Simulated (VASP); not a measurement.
# YbZn6 (Pm-3m) in VASP: single point with PBE

Aim: the single point of YbZn6 with PBE.

Everything below comes from runs of VASP 6.6.1. Logs are shortened: lines on timing, memory, paths and dates and some standing lists are left out, and cuts for length are marked.

**1. The cell of the first run**

The structure is cubic, space group Pm-3m (No. 221). Conventional cell: a = 4.771 Å, b = 4.771 Å, c = 4.771 Å, α = 90.00°, β = 90.00°, γ = 90.00°. Within 4.6 Å of Yb (site symmetry m-3m) lie 24 Zn at 3.52 Å. Within 2.6 Å of Zn (site symmetry 4mm) lie 5 Zn at 1.98 Å.

**2. Single point, PBE**

Input file INCAR:

```
PREC = Accurate
ENCUT = 520
EDIFF = 1E-6
ISMEAR = 0
SIGMA = 0.1
LREAL = F
LASPH = T
NELM = 100
ALGO = Normal
ISIF = 2
LWAVE = F
LCHARG = F
GGA = PE
NBANDS = 57
```

Input file KPOINTS:

```
Automatic mesh
0
Gamma
  4 4 4
```

Input file POSCAR:

```
YbZn6
1.0
    4.7711168400      0.0000000000      0.0000000000
    0.0000000000      4.7711168400      0.0000000000
    0.0000000000      0.0000000000      4.7711168400
Yb Zn
1 6
Direct
    0.0000000000      0.0000000000      0.0000000000
    0.5000000000      0.5000000000      0.2070000000
    0.5000000000      0.5000000000      0.7930000000
    0.2070000000      0.5000000000      0.5000000000
    0.7930000000      0.5000000000      0.5000000000
    0.5000000000      0.2070000000      0.5000000000
    0.5000000000      0.7930000000      0.5000000000
```

Potentials or basis: VASP PAW PBE potentials, release 64 (Yb, Zn).

Command:

```console
> cat potpaw_PBE.64/Yb/POTCAR potpaw_PBE.64/Zn/POTCAR > POTCAR
> mpirun -np 1 vasp_std > vasp.out
```

OUTCAR:

```text
PREC = Accurate
   ENCUT = 520
   EDIFF = 1E-6
   ISMEAR = 0
   LREAL = F
   LASPH = T
   NELM = 100
   ISIF = 2
   GGA = PE

 ion  position               nearest neighbor table
   1  0.000  0.000  0.000-
   2  0.500  0.500  0.207-   3 1.98   4 1.98   5 1.98   6 1.98   7 1.98   3 2.80
   3  0.500  0.500  0.793-   2 1.98   4 1.98   5 1.98   6 1.98   7 1.98   2 2.80
   4  0.207  0.500  0.500-   5 1.98   3 1.98   2 1.98   6 1.98   7 1.98   5 2.80
   5  0.793  0.500  0.500-   4 1.98   3 1.98   2 1.98   6 1.98   7 1.98   4 2.80
   6  0.500  0.207  0.500-   7 1.98   3 1.98   4 1.98   5 1.98   2 1.98   7 2.80
   7  0.500  0.793  0.500-   6 1.98   3 1.98   4 1.98   5 1.98   2 1.98   6 2.80

  LATTYP: Found a simple cubic cell.
 ALAT       =     4.7711168400

  Lattice vectors:

 A1 = (   4.7711168400,   0.0000000000,   0.0000000000)
 A2 = (   0.0000000000,   4.7711168400,   0.0000000000)
 A3 = (   0.0000000000,   0.0000000000,   4.7711168400)

Analysis of symmetry for initial positions (statically):
=====================================================================
 Subroutine PRICEL returns:
 Original cell was already a primitive cell.

 Routine SETGRP: Setting up the symmetry group for a
 simple cubic supercell.

 Subroutine GETGRP returns: Found 48 space group operations
 (whereof 48 operations were pure point group operations)
 out of a pool of 48 trial point group operations.

The static configuration has the point symmetry O_h .

Analysis of symmetry for dynamics (positions and initial velocities):
=====================================================================
 Subroutine PRICEL returns:
 Original cell was already a primitive cell.

 Routine SETGRP: Setting up the symmetry group for a
 simple cubic supercell.

 Subroutine GETGRP returns: Found 48 space group operations
 (whereof 48 operations were pure point group operations)
 out of a pool of 48 trial point group operations.

The dynamic configuration has the point symmetry O_h .

 Subroutine INISYM returns: Found 48 space group operations
 (whereof 48 operations are pure point group operations),
 and found     1 'primitive' translations

----------------------------------------------------------------------------------------

                                     Primitive cell

  volume of cell :     108.6076

  direct lattice vectors                    reciprocal lattice vectors
     4.771116840  0.000000000  0.000000000     0.209594532  0.000000000  0.000000000
     0.000000000  4.771116840  0.000000000     0.000000000  0.209594532  0.000000000
     0.000000000  0.000000000  4.771116840     0.000000000  0.000000000  0.209594532

  length of vectors
     4.771116840  4.771116840  4.771116840     0.209594532  0.209594532  0.209594532

  position of ions in fractional coordinates (direct lattice)
     0.000000000  0.000000000  0.000000000
     0.500000000  0.500000000  0.207000000
     0.500000000  0.500000000  0.793000000
     0.207000000  0.500000000  0.500000000
     0.793000000  0.500000000  0.500000000
     0.500000000  0.207000000  0.500000000
     0.500000000  0.793000000  0.500000000

  ion indices of the primitive-cell ions
   primitive index   ion index
                 1           1
                 2           2
                 3           3
                 4           4
                 5           5
                 6           6
                 7           7

----------------------------------------------------------------------------------------

 KPOINTS: Automatic mesh

Automatic generation of k-mesh.
 Grid dimensions read from file:
 generate k-points for:    4    4    4

 Generating k-lattice:

  Cartesian coordinates                     Fractional coordinates (reciprocal lattice)
     0.052398633  0.000000000  0.000000000     0.250000000  0.000000000  0.000000000
     0.000000000  0.052398633  0.000000000     0.000000000  0.250000000  0.000000000
     0.000000000  0.000000000  0.052398633     0.000000000  0.000000000  0.250000000

  Length of vectors
     0.052398633  0.052398633  0.052398633

  Shift w.r.t. Gamma in fractional coordinates (k-lattice)
     0.000000000  0.000000000  0.000000000

 Subroutine IBZKPT returns following result:
 ===========================================

 Found     10 irreducible k-points:

 Following reciprocal coordinates:
            Coordinates               Weight
  0.000000  0.000000  0.000000      1.000000
  0.250000  0.000000  0.000000      6.000000
  0.500000  0.000000  0.000000      3.000000
  0.250000  0.250000  0.000000     12.000000
  0.500000  0.250000  0.000000     12.000000
  0.500000  0.500000  0.000000      3.000000
  0.250000  0.250000  0.250000      8.000000
  0.500000  0.250000  0.250000     12.000000
  0.500000  0.500000  0.250000      6.000000
  0.500000  0.500000  0.500000      1.000000
   k-points           NKPTS =     10   k-points in BZ     NKDIM =     10   number of bands    NBANDS=     57
   number of dos      NEDOS =    301   number of ions     NIONS =      7
   total plane-waves  NPLWV =  46656
   dimension x,y,z NGX =    36 NGY =   36 NGZ =   36
   dimension x,y,z NGXF=    72 NGYF=   72 NGZF=   72
   ions per type =               1   6
   NGX,Y,Z   is equivalent  to a cutoff of  12.54, 12.54, 12.54 a.u.
   NGXF,Y,Z  is equivalent  to a cutoff of  25.09, 25.09, 25.09 a.u.
 SYSTEM =  unknown system
   PREC   = accura    normal or accurate (medium, high low for compatibility)
   ISTART =      0    job   : 0-new  1-cont  2-samecut
   ICHARG =      2    charge: 1-file 2-atom 10-const
   ISPIN  =      1    spin polarized calculation?
   LNONCOLLINEAR =      F non collinear calculations
   LSORBIT =      F    spin-orbit coupling
   LASPH  =      T    aspherical Exc in radial PAW
   ENCUT  =  520.0 eV  38.22 Ry    6.18 a.u.   8.87  8.87  8.87*2*pi/ulx,y,z
   NELM   =    100;   NELMIN=  2; NELMDL= -5     # of ELM steps
   EDIFF  = 0.1E-05   stopping-criterion for ELM
   LREAL  =      F    real-space projection
   EDIFFG = 0.1E-04   stopping-criterion for IOM
   NSW    =      0    number of steps for IOM
   IBRION =     -1    ionic relax: 0-MD 1-quasi-New 2-CG
   NFREE  =      0    steps in history (QN), initial steepest desc. (CG)
   ISIF   =      2    stress and relaxation
   ISYM   =      2    0-nonsym 1-usesym 2-fastsym
   POTIM  = 0.5000    time-step for ionic-motion
   TEBEG  =    0.0;   TEEND  =   0.0 temperature during run
   PSTRESS=    0.0 pullay stress
   NELECT =      96.0000    total number of electrons
   NUPDOWN=      -1.0000    fix difference up-down
   EMIN   =  10.00;   EMAX   =-10.00  energy-range for DOS
   EFERMI =   0.00;   METHOD = LEGACY
   ISMEAR =     0;   SIGMA  =   0.10  broadening in eV -4-tet -1-fermi 0-gaus
   EFERMI_NEDOS =   21; number of points for ismear=-14 and -15
   IALGO  =     38    algorithm
   IMIX   =      4    mixing-type and parameters
     AMIX     =   0.40;   BMIX     =  1.00
     AMIX_MAG =   1.60;   BMIX_MAG =  1.00
  volume/ion in A,a.u.               =      15.52       104.70
  Fermi-wavevector in a.u.,A,eV,Ry     =   1.571129  2.969003 33.585253  2.468446
  Thomas-Fermi vector in A             =   2.672759
   LORBIT       =      0    0 simple, 1 ext, 2 COOP (PROOUT), +10 PAW based schemes
   GGA     = PE    functional components
   LHFCALC =     F    Hartree Fock is set to
   AEXX    =    0.0000 exact exchange contribution
   IVDW    =     0    specifies the selected vdW correction
   LEPSILON=     F    determine dielectric tensor
   LRPA    =     F    only Hartree local field effects (RPA)
 non-spin polarized calculation
 Gauss-broadening in eV      SIGMA  =   0.10
  energy-cutoff  :      520.00
  volume of cell :      108.61
 maximum number of plane-waves:      2968
 NGX is ok and might be reduce to    36
   NGX = 17   NGY = 17   NGZ = 17

 number of electron      96.0000205 magnetization

 Free energy of the ion-electron system (eV)
  ---------------------------------------------------
  ext. energy  EPLUGINS =         0.00000000
  ---------------------------------------------------
  free energy    TOTEN  =         9.41567697 eV

  energy without entropy =        9.42522905  energy(sigma->0) =        9.42045301

 E-fermi :   3.6740     XC(G=0): -11.3956

 val. band max:        3.5885898999   @ k =   0.2500   0.2500   0.0000
 cond. band min:       3.7251743923   @ k =   0.5000   0.0000   0.0000
 fundamental gap:      0.1365844924
 Fermi energy:         3.6740491565

 k-point     1 :       0.0000    0.0000    0.0000
  band No.  band energies     occupation
      1     -48.1803      2.00000
      2     -20.5114      2.00000
      3     -20.5114      2.00000
      4     -20.5114      2.00000
      5     -11.4664      2.00000
      6      -8.0929      2.00000
[... 49 lines left out ...]
     56       8.2421      0.00000
     57       8.2421      0.00000

 k-point     2 :       0.2500    0.0000    0.0000
  band No.  band energies     occupation
      1     -48.1802      2.00000
      2     -20.5183      2.00000
      3     -20.5109      2.00000
      4     -20.5109      2.00000
      5     -11.2889      2.00000
      6      -8.2637      2.00000
[... 49 lines left out ...]
     56       8.2257      0.00000
     57       8.3585      0.00000

 k-point     3 :       0.5000    0.0000    0.0000
  band No.  band energies     occupation
      1     -48.1802      2.00000
      2     -20.5250      2.00000
      3     -20.5104      2.00000
      4     -20.5104      2.00000
      5     -11.0818      2.00000
      6      -8.4709      2.00000
[... 354 lines left out ...]
      1     -48.1800      2.00000
      2     -20.5219      2.00000
      3     -20.5219      2.00000
      4     -20.5152      2.00000
      5     -10.3933      2.00000
      6      -8.2386      2.00000
[... 49 lines left out ...]
     56       8.2691      0.00000
     57       8.4827      0.00000

 k-point    10 :       0.5000    0.5000    0.5000
  band No.  band energies     occupation
      1     -48.1800      2.00000
      2     -20.5210      2.00000
      3     -20.5210      2.00000
      4     -20.5210      2.00000
      5     -10.0682      2.00000
      6      -8.1501      2.00000
[... 49 lines left out ...]
     56       8.5827      0.00000
     57       8.5827      0.00000

------------------------ aborting loop because EDIFF is reached ----------------------------------------

  FORCE on cell =-STRESS in cart. coord.  units (eV):
  Direction    XX          YY          ZZ          XY          YZ          ZX
  --------------------------------------------------------------------------------------
  -------------------------------------------------------------------------------------
  Total       63.0231826     63.0231826     63.0231826     -0.0000000      0.0000000      0.0000000
  in kB      929.7169664    929.7169664    929.7169664     -0.0000000      0.0000000      0.0000000
  external PRESSURE =     929.7169664 kB  Pullay stress =       0.0000000 kB

 VOLUME and BASIS-vectors are now :
 -----------------------------------------------------------------------------
  energy-cutoff  :      520.00
  volume of cell :      108.61
      direct lattice vectors                 reciprocal lattice vectors
     4.771116840  0.000000000  0.000000000     0.209594532  0.000000000  0.000000000
     0.000000000  4.771116840  0.000000000     0.000000000  0.209594532  0.000000000
     0.000000000  0.000000000  4.771116840     0.000000000  0.000000000  0.209594532

 POSITION                                       TOTAL-FORCE (eV/Angst)
 -----------------------------------------------------------------------------------
      0.00000      0.00000      0.00000         0.000000      0.000000     -0.000000
      2.38556      2.38556      0.98762         0.000000      0.000000    -12.972809
      2.38556      2.38556      3.78350        -0.000000      0.000000     12.972809
      0.98762      2.38556      2.38556       -12.972809      0.000000     -0.000000
      3.78350      2.38556      2.38556        12.972809      0.000000      0.000000
      2.38556      0.98762      2.38556         0.000000    -12.972809     -0.000000
      2.38556      3.78350      2.38556        -0.000000     12.972809      0.000000
 -----------------------------------------------------------------------------------
    total drift:                                0.000000      0.000000      0.000000

  FREE ENERGIE OF THE ION-ELECTRON SYSTEM (eV)
  ---------------------------------------------------
  free  energy   TOTEN  =         9.4156769678 eV

  energy  without entropy=        9.4252290500  energy(sigma->0) =        9.42045301
```

It took 84 s on 1 thread of Intel Xeon Platinum 8488C (Sapphire Rapids), shared host; peak memory 0.23 GiB.

Results:

```yaml
Free_energy: 9.4157 eV
Pressure: 93.0 GPa
Largest_force: 12.973 eV/Å
Band_gap_on_the_k_mesh: zero (band 48 reaches 3.73 eV, above the bottom of band 49 at 3.32 eV)
```

Forces on the atoms (eV/Å):
```
Yb    0.000   0.000   0.000
Zn    0.000   0.000 -12.973
Zn    0.000   0.000  12.973
Zn  -12.973   0.000   0.000
Zn   12.973   0.000   0.000
Zn    0.000 -12.973   0.000
Zn    0.000  12.973   0.000
```

Levels at points of the mesh, in eV from the Fermi level:
```csv
k point,band 45,band 46,band 47,band 48,band 49,band 50,band 51,band 52
"(0.00, 0.00, 0.00)",-0.44,-0.40,-0.40,-0.40,1.87,1.87,1.87,3.41
"(0.50, 0.00, 0.00)",-0.43,-0.43,-0.37,0.05,0.05,0.51,1.31,3.04
"(0.50, 0.50, 0.00)",-0.44,-0.44,-0.43,-0.42,-0.36,2.36,2.36,3.15
"(0.50, 0.50, 0.50)",-0.43,-0.43,-0.43,-0.43,1.11,4.10,4.10,4.10
```

Caveat: spin-orbit coupling is left out, which moves the levels of the heavy elements; without U or exact exchange the f levels are misplaced, which can close gaps and shift moments and volumes; forces of over 1 eV/Å act on the atoms, so gaps and moduli don't describe the material at rest. Spin polarisation is off, so any magnetic state and its effect on volume and gap are missing.
